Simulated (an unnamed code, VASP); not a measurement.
**ZnSe: VASP beside the unnamed code**

```
CELL_PARAMETERS angstrom
0.00000 2.83380 2.83380
2.83380 0.00000 2.83380
2.83380 2.83380 0.00000
ATOMIC_POSITIONS crystal
Se 0.75000 0.75000 0.75000
Zn 0.00000 0.00000 0.00000
```

Alike in both runs: functional HF; k mesh 4 × 4 × 4; occupations fermi-dirac, width 0.05 eV; no spin polarisation.

```csv
,VASP,unnamed code
version,VASP 6.6.1,unnamed code
potentials or method,"VASP PAW PBE potentials, release 64 (Se, Zn)",unnamed-code PAW
plane-wave cutoff (eV),520,420
valence electrons in the cell,18,28
task,single point,band structure
```

|  | VASP | unnamed code | unnamed code less VASP |
| --- | --- | --- | --- |
| gap on the k mesh at the Fermi level (eV) | 9.22 | 9.10 | -0.117 |
| least direct gap on the mesh (eV) | 9.22 | 9.10 | -0.117 |
| pressure (GPa) | 6.5 | 7.6 | +1.12 |

VASP's potentials were made for PBE, not for HF. VASP's potentials hold 18 valence electrons a cell and the unnamed code's 28, so a difference there can come from the potentials and not from the codes.

The k mesh is coarse, so the values compare programs but aren't converged.

Run times:

- unnamed code: 9.8 min of wall time on 2 threads of an Intel Xeon at 2.5 GHz (Skylake/Cascade Lake), started by `dft run input.yaml --threads 2 --pin off --max-ram 5632MiB --backend cpu --events-out ev --progress --plain --runs-dir out`.

Each run was timed once on a shared host, so it is rough. A time includes anything else that the run computed. The unnamed code was a development build. These times show the scale of the cost.
